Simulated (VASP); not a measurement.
# TeMoO in VASP: notebook

The runs below take TeMoO through single point, with PBEsol.

Program: VASP 6.6.1. These are calculated values, not measurements. Logs are shortened: lines on timing, memory, paths and dates and some standing lists are left out, and cuts for length are marked.

## 1. The cell of the first run

The cell holds a slab with vacuum, 3 atoms: a = 3.229 Å, b = 3.229 Å, c = 29.973 Å, α = 90.00°, β = 90.00°, γ = 120.00°.

## 2. Single point, PBEsol

INCAR

```
ALGO = Normal
DIPOL = 0.5 0.5 0.300
EDIFF = 1E-6
ENCUT = 520
GGA = PS
GGA_COMPAT = False
IDIPOL = 3
ISIF = 2
ISMEAR = 1
LASPH = True
LCHARG = False
LDIPOL = True
LREAL = False
LWAVE = False
NBANDS = 20
NELM = 120
NELMDL = -8
PREC = Accurate
SIGMA = 0.001
```

KPOINTS

```
k-points
0
Gamma
  6 6 1
```

POSCAR

```
TeMoO
1.0
    3.2287902937      0.0000000000      0.0000000000
   -1.6143951469      2.7962144178      0.0000000000
    0.0000000000      0.0000000000     29.9731591336
Mo O Te
1 1 1
Direct
    0.0000000000      0.0000000000      0.3125316802
    0.3333333333      0.6666666667      0.3426671695
    0.6666666667      0.3333333333      0.2456070974
```

Potentials or basis: VASP PAW PBE potentials, release 64 (Mo_sv, O, Te).

Launch:

```console
$ cat potpaw_PBE.64/Mo_sv/POTCAR potpaw_PBE.64/O/POTCAR potpaw_PBE.64/Te/POTCAR > POTCAR
$ mpirun -np 1 vasp_std > vasp.out
```

OUTCAR:

```text
EDIFF = 1E-6
   ENCUT = 520
   GGA = PS
   ISIF = 2
   ISMEAR = 1
   LASPH = True
   LREAL = False
   NELM = 120
   NELMDL = -8
   PREC = Accurate

 ion  position               nearest neighbor table
   1  0.000  0.000  0.313-   2 2.07   2 2.07   2 2.07   3 2.74   3 2.74   3 2.74
   2  0.333  0.667  0.343-   1 2.07   1 2.07   1 2.07
   3  0.667  0.333  0.246-   1 2.74   1 2.74   1 2.74

  LATTYP: Found a hexagonal cell.
 ALAT       =     3.2287902937
 C/A-ratio  =     9.2830925539

  Lattice vectors:

 A1 = (   3.2287902937,   0.0000000000,   0.0000000000)
 A2 = (  -1.6143951469,   2.7962144178,   0.0000000000)
 A3 = (   0.0000000000,   0.0000000000,  29.9731591336)

Analysis of symmetry for initial positions (statically):
=====================================================================
 Subroutine PRICEL returns:
 Original cell was already a primitive cell.

 Routine SETGRP: Setting up the symmetry group for a
 hexagonal supercell.

 Subroutine GETGRP returns: Found  6 space group operations
 (whereof  6 operations were pure point group operations)
 out of a pool of 24 trial point group operations.

The static configuration has the point symmetry C_3v.

Analysis of symmetry for dynamics (positions and initial velocities):
=====================================================================
 Subroutine PRICEL returns:
 Original cell was already a primitive cell.

 Routine SETGRP: Setting up the symmetry group for a
 hexagonal supercell.

 Subroutine GETGRP returns: Found  6 space group operations
 (whereof  6 operations were pure point group operations)
 out of a pool of 24 trial point group operations.

The dynamic configuration has the point symmetry C_3v.

 Subroutine INISYM returns: Found  6 space group operations
 (whereof  6 operations are pure point group operations),
 and found     1 'primitive' translations

----------------------------------------------------------------------------------------

                                     Primitive cell

  volume of cell :     270.6094

  direct lattice vectors                    reciprocal lattice vectors
     3.228790294  0.000000000  0.000000000     0.309713518  0.178813183  0.000000000
    -1.614395147  2.796214418  0.000000000     0.000000000  0.357626366  0.000000000
     0.000000000  0.000000000 29.973159134     0.000000000  0.000000000  0.033363183

  length of vectors
     3.228790294  3.228790294 29.973159134     0.357626366  0.357626366  0.033363183

  position of ions in fractional coordinates (direct lattice)
     0.000000000  0.000000000  0.312531680
     0.333333333  0.666666667  0.342667169
     0.666666667  0.333333333  0.245607097

  ion indices of the primitive-cell ions
   primitive index   ion index
                 1           1
                 2           2
                 3           3

----------------------------------------------------------------------------------------

 KPOINTS: k-points

Automatic generation of k-mesh.
 Grid dimensions read from file:
 generate k-points for:    6    6    1

 Generating k-lattice:

  Cartesian coordinates                     Fractional coordinates (reciprocal lattice)
     0.051618920  0.029802197  0.000000000     0.166666667  0.000000000  0.000000000
     0.000000000  0.059604394  0.000000000     0.000000000  0.166666667  0.000000000
     0.000000000  0.000000000  0.033363183     0.000000000  0.000000000  1.000000000

  Length of vectors
     0.059604394  0.059604394  0.033363183

  Shift w.r.t. Gamma in fractional coordinates (k-lattice)
     0.000000000  0.000000000  0.000000000

 Subroutine IBZKPT returns following result:
 ===========================================

 Found      7 irreducible k-points:

 Following reciprocal coordinates:
            Coordinates               Weight
  0.000000  0.000000  0.000000      1.000000
  0.166667  0.000000  0.000000      6.000000
  0.333333 -0.000000  0.000000      6.000000
  0.500000  0.000000  0.000000      3.000000
  0.166667  0.166667  0.000000      6.000000
  0.333333  0.166667  0.000000     12.000000
  0.333333  0.333333  0.000000      2.000000
   k-points           NKPTS =      7   k-points in BZ     NKDIM =      7   number of bands    NBANDS=     20
   number of dos      NEDOS =    301   number of ions     NIONS =      3
   total plane-waves  NPLWV = 129024
   dimension x,y,z NGX =    24 NGY =   24 NGZ =  224
   dimension x,y,z NGXF=    48 NGYF=   48 NGZF=  448
   ions per type =               1   1   1
   NGX,Y,Z   is equivalent  to a cutoff of  12.36, 12.36, 12.42 a.u.
   NGXF,Y,Z  is equivalent  to a cutoff of  24.71, 24.71, 24.85 a.u.
 SYSTEM =  unknown system
   PREC   = accura    normal or accurate (medium, high low for compatibility)
   ISTART =      0    job   : 0-new  1-cont  2-samecut
   ICHARG =      2    charge: 1-file 2-atom 10-const
   ISPIN  =      1    spin polarized calculation?
   LNONCOLLINEAR =      F non collinear calculations
   LSORBIT =      F    spin-orbit coupling
   LASPH  =      T    aspherical Exc in radial PAW
   ENCUT  =  520.0 eV  38.22 Ry    6.18 a.u.   6.00  6.00 55.73*2*pi/ulx,y,z
   NELM   =    120;   NELMIN=  2; NELMDL= -8     # of ELM steps
   EDIFF  = 0.1E-05   stopping-criterion for ELM
   LREAL  =      F    real-space projection
   EDIFFG = 0.1E-04   stopping-criterion for IOM
   NSW    =      0    number of steps for IOM
   IBRION =     -1    ionic relax: 0-MD 1-quasi-New 2-CG
   NFREE  =      0    steps in history (QN), initial steepest desc. (CG)
   ISIF   =      2    stress and relaxation
   ISYM   =      2    0-nonsym 1-usesym 2-fastsym
   POTIM  = 0.5000    time-step for ionic-motion
   TEBEG  =    0.0;   TEEND  =   0.0 temperature during run
   PSTRESS=    0.0 pullay stress
   NELECT =      26.0000    total number of electrons
   NUPDOWN=      -1.0000    fix difference up-down
   EMIN   =  10.00;   EMAX   =-10.00  energy-range for DOS
   EFERMI =   0.00;   METHOD = LEGACY
   ISMEAR =     1;   SIGMA  =   0.00  broadening in eV -4-tet -1-fermi 0-gaus
   EFERMI_NEDOS =   21; number of points for ismear=-14 and -15
   IALGO  =     38    algorithm
   IMIX   =      4    mixing-type and parameters
     AMIX     =   0.40;   BMIX     =  1.00
     AMIX_MAG =   1.60;   BMIX_MAG =  1.00
  volume/ion in A,a.u.               =      90.20       608.72
  Fermi-wavevector in a.u.,A,eV,Ry     =   0.749811  1.416937  7.649416  0.562216
  Thomas-Fermi vector in A             =   1.846417
   LORBIT       =      0    0 simple, 1 ext, 2 COOP (PROOUT), +10 PAW based schemes
   GGA     = PS    functional components
   LHFCALC =     F    Hartree Fock is set to
   AEXX    =    0.0000 exact exchange contribution
   IVDW    =     0    specifies the selected vdW correction
   LEPSILON=     F    determine dielectric tensor
   LRPA    =     F    only Hartree local field effects (RPA)
 non-spin polarized calculation
 Methfessel and Paxton  Order N= 1 SIGMA  =   0.00
  energy-cutoff  :      520.00
  volume of cell :      270.61
 maximum number of plane-waves:      7386
   NGX = 13   NGY = 13   NGZ =111

 number of electron      26.0000005 magnetization

 dipolmoment           0.000000      0.000000      0.073120 electrons x Angstroem

 Free energy of the ion-electron system (eV)
  ---------------------------------------------------
  ext. energy  EPLUGINS =         0.00000000
  ---------------------------------------------------
  free energy    TOTEN  =       -22.56615980 eV

  energy without entropy =      -22.56614412  energy(sigma->0) =      -22.56615457

 E-fermi :  -1.9182     XC(G=0):  -2.5047

 val. band max:       -2.1173409738   @ k =   0.3333   0.3333   0.0000
 cond. band min:      -1.9181797628   @ k =   0.3333   0.3333   0.0000
 fundamental gap:      0.1991612111
 Fermi energy:        -1.9181797628

 k-point     1 :       0.0000    0.0000    0.0000
  band No.  band energies     occupation
      1     -63.7219      2.00000
      2     -37.8609      2.00000
      3     -37.7132      2.00000
      4     -37.7132      2.00000
      5     -21.2877      2.00000
      6     -16.1308      2.00000
[... 12 lines left out ...]
     19       2.4374      0.00000
     20       2.4374      0.00000

 k-point     2 :       0.1667    0.0000    0.0000
  band No.  band energies     occupation
      1     -63.7135      2.00000
      2     -37.8496      2.00000
      3     -37.8028      2.00000
      4     -37.7334      2.00000
      5     -21.1865      2.00000
      6     -15.6969      2.00000
[... 12 lines left out ...]
     19       2.5004      0.00000
     20       2.8704      0.00000

 k-point     3 :       0.3333   -0.0000    0.0000
  band No.  band energies     occupation
      1     -63.6967      2.00000
      2     -37.9995      2.00000
      3     -37.8044      2.00000
      4     -37.7735      2.00000
      5     -21.0241      2.00000
      6     -14.4537      2.00000
[... 12 lines left out ...]
     19       3.6913      0.00000
     20       4.1900      0.00000

 k-point     4 :       0.5000    0.0000    0.0000
  band No.  band energies     occupation
      1     -63.6883      2.00000
      2     -38.0900      2.00000
      3     -37.7934      2.00000
      4     -37.7873      2.00000
      5     -20.9624      2.00000
      6     -13.3335      2.00000
[... 12 lines left out ...]
     19       3.6950      0.00000
     20       5.5747      0.00000

 k-point     5 :       0.1667    0.1667    0.0000
  band No.  band energies     occupation
      1     -63.7009      2.00000
      2     -37.9367      2.00000
      3     -37.8135      2.00000
      4     -37.7806      2.00000
      5     -21.0573      2.00000
      6     -14.8490      2.00000
[... 12 lines left out ...]
     19       3.5474      0.00000
     20       3.8895      0.00000

 k-point     6 :       0.3333    0.1667    0.0000
  band No.  band energies     occupation
      1     -63.6883      2.00000
      2     -38.0438      2.00000
      3     -37.8420      2.00000
      4     -37.7871      2.00000
      5     -20.9531      2.00000
      6     -13.4767      2.00000
[... 12 lines left out ...]
     19       4.8065      0.00000
     20       5.6703      0.00000

 k-point     7 :       0.3333    0.3333    0.0000
  band No.  band energies     occupation
      1     -63.6841      2.00000
      2     -38.0073      2.00000
      3     -37.9355      2.00000
      4     -37.7789      2.00000
      5     -20.9155      2.00000
      6     -12.8516      2.00000
[... 12 lines left out ...]
     19       4.4460      0.00000
     20       7.1109      0.00000

------------------------ aborting loop because EDIFF is reached ----------------------------------------

 vacuum level on the upper side and lower side of the slab       (xc-potential included)         0.713        -0.726

  FORCE on cell =-STRESS in cart. coord.  units (eV):
  Direction    XX          YY          ZZ          XY          YZ          ZX
  --------------------------------------------------------------------------------------
  -------------------------------------------------------------------------------------
  Total       -1.2984795     -1.2984795     -0.0715633      0.0000000      0.0000000      0.0000000
  in kB       -7.6878136     -7.6878136     -0.4236996      0.0000000      0.0000000      0.0000000
  external PRESSURE =      -5.2664423 kB  Pullay stress =       0.0000000 kB

 VOLUME and BASIS-vectors are now :
 -----------------------------------------------------------------------------
  energy-cutoff  :      520.00
  volume of cell :      270.61
      direct lattice vectors                 reciprocal lattice vectors
     3.228790294  0.000000000  0.000000000     0.309713518  0.178813183  0.000000000
    -1.614395147  2.796214418  0.000000000     0.000000000  0.357626366  0.000000000
     0.000000000  0.000000000 29.973159134     0.000000000  0.000000000  0.033363183

 POSITION                                       TOTAL-FORCE (eV/Angst)
 -----------------------------------------------------------------------------------
      0.00000      0.00000      9.36756        -0.000000      0.000000      0.281271
     -0.00000      1.86414     10.27082         0.000000     -0.000000     -0.208105
      1.61440      0.93207      7.36162        -0.000000      0.000000     -0.073166
 -----------------------------------------------------------------------------------
    total drift:                               -0.000000     -0.000000     -0.000118

  FREE ENERGIE OF THE ION-ELECTRON SYSTEM (eV)
  ---------------------------------------------------
  free  energy   TOTEN  =       -22.5661597956 eV

  energy  without entropy=      -22.5661441237  energy(sigma->0) =      -22.56615457

 vacuum level on the upper side and lower side of the slab         3.307         1.841
```

Run time: 2 min. Hardware: 1 thread of Intel Xeon 8481C, shared host; peak memory 0.36 GiB.

What came out:

- Free energy: -22.5662 eV
- Largest force: 0.281 eV/Å
- Band gap on the k mesh: zero (bands 13 and 14 overlap by 0.19 eV)

Forces on the atoms (eV/Å):
```
Mo   0.000  0.000  0.281
O    0.000  0.000 -0.208
Te   0.000  0.000 -0.073
```

Levels at points of the mesh, in eV from the Fermi level:
```tsv
k point	band 10	band 11	band 12	band 13	band 14	band 15	band 16	band 17
(0.00, 0.00, 0.00)	-4.42	-0.66	-0.66	0.19	1.01	1.01	2.76	3.81
(0.50, 0.00, 0.00)	-4.73	-3.57	-1.34	-0.68	0.37	1.09	2.82	3.21
```

Caveat: the k points lie up to 0.37 Å⁻¹ apart; the PAW data sets were made with another functional, which shifts forces and pressure a little; spin-orbit coupling is left out, which moves the levels of the heavy elements.

## 3. Single point, PBEsol

INCAR

```
SYSTEM = TeMoO
PREC = Accurate ; ENCUT = 520
EDIFF = 1E-6 ; ISMEAR = 1
SIGMA = 0.001 ; LREAL = .FALSE.
LASPH = .TRUE. ; NELM = 120
ALGO = Normal ; ISIF = 2
LWAVE = .FALSE. ; LCHARG = .FALSE.
LDIPOL = .TRUE. ; IDIPOL = 3
DIPOL = 0.5 0.5 0.300 ; GGA = PS
NBANDS = 20 ; GGA_COMPAT = .FALSE.
NELMDL = -8
```

KPOINTS

```
Automatic mesh
0
G
  6 6 1
  0 0 0
```

POSCAR is that of step 2.

Potentials or basis: VASP PAW PBE potentials, release 64 (Mo_sv, O, Te).

Launch:

```console
$ cat potpaw_PBE.64/Mo_sv/POTCAR potpaw_PBE.64/O/POTCAR potpaw_PBE.64/Te/POTCAR > POTCAR
$ mpirun -np 1 vasp_std > vasp.out
```

It took 78 s on 1 thread of Intel Xeon 8481C, shared host; peak memory 0.37 GiB.

The run converged. Its results:

```
Free energy            : -22.5662 eV
Largest force          : 0.281 eV/Å
Band gap on the k mesh : zero (bands 13 and 14 overlap by 0.19 eV)
```

Forces on the atoms (eV/Å):
```
Mo   0.000  0.000  0.281
O    0.000  0.000 -0.208
Te   0.000  0.000 -0.073
```

Levels at points of the mesh, in eV from the Fermi level:
```csv
k point,band 10,band 11,band 12,band 13,band 14,band 15,band 16,band 17
"(0.00, 0.00, 0.00)",-4.42,-0.66,-0.66,0.19,1.01,1.01,2.76,3.81
"(0.50, 0.00, 0.00)",-4.73,-3.57,-1.34,-0.68,0.37,1.09,2.82,3.21
```

Caveat: the k points lie up to 0.37 Å⁻¹ apart; the PAW data sets were made with another functional, which shifts forces and pressure a little; spin-orbit coupling is left out, which moves the levels of the heavy elements.

The gap in the log of VASP goes by the Fermi energy; the results here count the filled bands.